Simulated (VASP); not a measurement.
Crystal: Zn.

```xyz
2
Lattice="-2.7216 2.7216 1.4348 2.7216 -2.7216 1.4348 2.7216 2.7216 -1.4348" Properties=species:S:1:pos:R:3 pbc="T T T"
Zn    0.0000    2.7216    0.7174
Zn    0.0000    0.0000    0.0000
```

- Program: VASP 6.6.1
- Task: relaxation of cell and atoms
- Functional: PBEsol
- Potentials or basis: VASP PAW PBE potentials, release 64 (Zn)
- Cutoff: 500 eV
- k mesh: 8 × 8 × 8
- Occupations: gaussian, width 0.1 eV
- Spin: no spin polarisation

At the start: pressure -8.5 GPa; volume 21.26 Å³/atom.

How do energy, volume and symmetry change on relaxing?

Over 7 steps the energy falls by 201.5 meV/atom and the volume is 16.11 Å³/atom (-24.2 %); space group I4_1/amd (No. 141, to 0.1 Å) before and after.

Step by step:
```tsv
step	energy change (eV)	largest force (eV/Å)	pressure (GPa)	volume (Å³)
1	0.0000	0.0000	-8.54	42.51
2	-0.3173	0.0000	-5.19	35.91
3	-0.3933	0.0000	-0.53	32.54
4	-0.3947	0.0000	0.57	31.98
5	-0.3947	0.0000	0.22	32.17
6	-0.4019	0.0000	0.13	32.20
7	-0.4030	0.0000	0.17	32.22
```

Final structure:
```cif
data_structure
_symmetry_space_group_name_H-M 'P 1'
_symmetry_Int_Tables_number 1
_cell_length_a 3.8062
_cell_length_b 3.8062
_cell_length_c 3.8062
_cell_angle_alpha 96.143
_cell_angle_beta 96.143
_cell_angle_gamma 141.811
_cell_volume 32.22
loop_
_atom_site_label
_atom_site_type_symbol
_atom_site_fract_x
_atom_site_fract_y
_atom_site_fract_z
_atom_site_occupancy
Zn1 Zn 0.75000 0.25000 0.50000 1
Zn2 Zn 0.00000 0.00000 0.00000 1
```

Caveat: the volume moved by over 15 % at a fixed basis, so the end points are rough; the PAW data sets were made with another functional, which shifts forces and pressure a little.

Time and hardware: the PBEsol cell relaxation behind this (2 atoms in its input) took 3.9 min on one MPI rank of Intel Xeon 8481C. The command was `mpirun -np 1 vasp_std > vasp.out`. The host was shared with other jobs.
